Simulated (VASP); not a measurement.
Input of a VASP 6.6.1 run:

The input INCAR:

```
SYSTEM = K2ZnOsC6N6
  PREC = Accurate
  ENCUT = 520
  EDIFF = 1E-6
  ISMEAR = 0
  SIGMA = 0.1
  LREAL = Auto
  LASPH = .True.
  NELM = 150
  ALGO = Normal
  ISIF = 2
  LWAVE = .False.
  LCHARG = .False.
  ISPIN = 2
  MAGMOM = 0 0 0 1 0 0 0 0 0 0 0 0 0 0 0 0
  LORBIT = 11
  LMAXMIX = 4
  GGA = PE
  NBANDS = 64
```

Contents of KPOINTS:

```
Automatic mesh
0
Gamma
  4 4 4
  0 0 0
```

The input POSCAR:

```
K2ZnOsC6N6
1.0
    0.0000000000      5.3932636137      5.3932636137
    5.3932636137      0.0000000000      5.3932636137
    5.3932636137      5.3932636137      0.0000000000
K Zn Os C N
2 1 1 6 6
Direct
    0.2500000000      0.2500000000      0.2500000000
    0.7500000000      0.7500000000      0.7500000000
    0.0000000000      0.0000000000      0.0000000000
    0.5000000000      0.5000000000      0.5000000000
    0.7943252600      0.2056747400      0.2056747400
    0.2056747400      0.7943252600      0.2056747400
    0.2056747400      0.2056747400      0.7943252600
    0.2056747400      0.7943252600      0.7943252600
    0.7943252600      0.2056747400      0.7943252600
    0.7943252600      0.7943252600      0.2056747400
    0.6852217580      0.3147782420      0.3147782420
    0.3147782420      0.6852217580      0.3147782420
    0.3147782420      0.3147782420      0.6852217580
    0.3147782420      0.6852217580      0.6852217580
    0.6852217580      0.3147782420      0.6852217580
    0.6852217580      0.6852217580      0.3147782420
```

Potentials or basis: VASP PAW PBE potentials, release 64 (K_sv, Zn, Os, C, N).

Run with:

```bash
$ cat potpaw_PBE.64/K_sv/POTCAR potpaw_PBE.64/Zn/POTCAR potpaw_PBE.64/Os/POTCAR potpaw_PBE.64/C/POTCAR potpaw_PBE.64/N/POTCAR > POTCAR
$ mpirun -np 1 vasp_std > vasp.out
```

(1) Estimate the band gap on the k mesh.

(2) What does it give for the pressure?

(3) Estimate the net moment.

## Answers

(1) 2.57 eV (least direct gap 3.10 eV).

(2) 0.6 GPa.

(3) 0.00 μB per cell.

Caveat: spin-orbit coupling is left out, which moves the levels of the heavy elements.

Run time: the PBE single point behind this (16 atoms in its input) took 6.8 min of wall time on one MPI rank of AMD EPYC 9R45 (Zen 5). The host was shared with other jobs.
